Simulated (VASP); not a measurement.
# Mg: single point with LDA

Mg:

```
Mg
1.0
     0.00000    3.65082    3.65082
     3.65082    0.00000    3.65082
     3.65082    3.65082    0.00000
Mg
3
Direct
  0.00000 0.00000 0.00000
  0.25000 0.25000 0.25000
  0.75000 0.75000 0.75000
```

```
Program             : VASP 6.6.1
Task                : single point
Functional          : LDA
Potentials or basis : VASP PAW LDA potentials, release 64 (Mg)
Cutoff              : 600 eV
k mesh              : 6 × 6 × 6
Occupations         : methfessel-paxton, width 0.1 eV
Spin                : no spin polarisation
```

* Pressure: -3.9 GPa
* Band gap on the k mesh: zero (band 3 reaches 2.79 eV, above the bottom of band 4 at -0.15 eV)

Levels at points of the mesh, in eV from the Fermi level:
| k point | band 1 | band 2 | band 3 | band 4 | band 5 | band 6 |
| --- | --- | --- | --- | --- | --- | --- |
| (0.00, 0.00, 0.00) | -5.52 | 2.10 | 2.10 | 2.10 | 2.44 | 2.44 |
| (0.50, 0.00, 0.00) | -3.80 | -3.06 | 1.26 | 1.26 | 1.88 | 2.33 |
| (0.50, 0.50, 0.00) | -2.94 | -2.75 | -0.27 | -0.19 | -0.19 | 1.46 |

Run time: 14 s on 1 thread of Intel(R) Xeon(R) Platinum 8488C (Sapphire Rapids) (shared host), peak memory 0.19 GiB.
